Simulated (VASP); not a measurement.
SrZr2O3:

```
CELL_PARAMETERS angstrom
2.39476 1.38262 4.95640
-2.39476 1.38262 4.95640
0.00000 -2.76524 4.95640
ATOMIC_POSITIONS crystal
Sr 0.00000 0.00000 0.00000
Zr 0.81339 0.81339 0.81339
Zr 0.18661 0.18661 0.18661
O 0.50000 0.50000 0.00000
O 0.00000 0.50000 0.50000
O 0.50000 0.00000 0.50000
```

The cell was generated, and may not be a known phase.

| Property | Result |
| --- | --- |
| Program | VASP 6.6.1 |
| Task | relaxation of cell and atoms |
| Functional | PBE |
| Potentials or basis | VASP PAW PBE potentials, release 64 (Sr_sv, Zr_sv, O) |
| Cutoff | 600 eV |
| k mesh | 3 × 3 × 3 |
| Occupations | gaussian, width 0.15 eV |
| Spin | no spin polarisation |

At the start: pressure 5.5 GPa; volume 16.41 Å³/atom.

Problem. Where does the relaxation end?

Solution. Over 15 steps the energy falls by 2136.6 meV/atom and the volume is 23.92 Å³/atom (+45.8 %); space group R-3m (No. 166, to 0.1 Å) before and after.

Step by step:
```
step  energy change (eV)  largest force (eV/Å)  pressure (GPa)  volume (Å³)
   1              0.0000                5.7095            5.45        98.47
   2             -4.2660                7.5688           -1.61       106.38
   3            -12.3415                1.1953            9.63       129.13
   4            -10.7903                3.0155          -14.83       180.57
   5            -12.6795                0.6012           -0.74       143.92
   6            -12.6823                0.4628            0.04       142.62
   7            -12.7618                0.4310            0.62       146.03
   8            -12.7618                0.4692            0.65       146.17
   9            -12.7626                0.1717           -2.17       150.26
  10            -12.7733                0.1415           -0.83       148.25
  11            -12.7960                0.1660           -0.68       147.44
  12            -12.8109                0.1222           -0.61       146.19
  13            -12.8143                0.3509            0.85       143.11
  14            -12.8158                0.2685            0.31       144.21
  15            -12.8195                0.0248            0.00       143.53
```

Final structure:
```
Sr Zr O
1.0
     2.93896    1.69681    4.79708
    -2.93896    1.69681    4.79708
     0.00000   -3.39362    4.79708
Sr Zr O
1 2 3
Direct
  0.00000 0.00000 0.00000
  0.73766 0.73766 0.73766
  0.26234 0.26234 0.26234
  0.50000 0.50000 0.00000
  0.00000 0.50000 0.50000
  0.50000 0.00000 0.50000
```

Caveat: the k points lie up to 0.44 Å⁻¹ apart in the final cell; the volume moved by over 15 % at a fixed basis, so the end points are rough.

Time and hardware: the PBE cell relaxation behind this (6 atoms in its input) needed 9.7 min of wall time on one MPI rank of Intel Xeon 8481C. Command: `mpirun -np 1 vasp_std > vasp.out`. The host was shared with other jobs, which can slow a run.
